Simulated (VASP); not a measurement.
Here is a VASP 6.6.1 calculation.

The input INCAR:

```
SYSTEM = MgS
  ALGO = Normal
  EDIFF = 1E-6
  ENCUT = 600
  GGA = PE
  GGA_COMPAT = .False.
  ISIF = 2
  ISMEAR = 0
  LASPH = .True.
  LCHARG = .False.
  LREAL = .False.
  LWAVE = .False.
  NBANDS = 11
  NELM = 120
  PREC = Accurate
  SIGMA = 0.02
```

The input KPOINTS:

```
k-points
0
Gamma
  8 8 8
  0 0 0
```

File POSCAR:

```
MgS
1.0
    1.7702002386     -3.9715850648      0.0000000000
    1.7702002386      3.9715850648      0.0000000000
    0.0000000000      0.0000000000      3.4794970403
Mg S
1 1
Direct
    0.5000000000      0.5000000000      0.5000000000
    0.0000000000      0.0000000000      0.0000000000
```

Potentials or basis: VASP PAW PBE potentials, release 64 (Mg, S).

Command:

```console
$ cat potpaw_PBE.64/Mg/POTCAR potpaw_PBE.64/S/POTCAR > POTCAR
$ mpirun -np 1 vasp_std > vasp.out
```

Q: What does it give for the pressure?

A: -0.1 GPa.

Q: Predict the band gap on the k mesh.

A: 2.06 eV (least direct gap 2.43 eV).

Stress tensor (GPa, compression positive):
```
-0.21  0.00  0.00
 0.00 -0.02  0.00
 0.00  0.00 -0.17
```

A k mesh can miss the band edges.

Timing: the PBE single point behind this (2 atoms in its input) needed 48 s on one MPI rank of Intel Xeon 8481C. The host was shared with other jobs, which can slow a run.
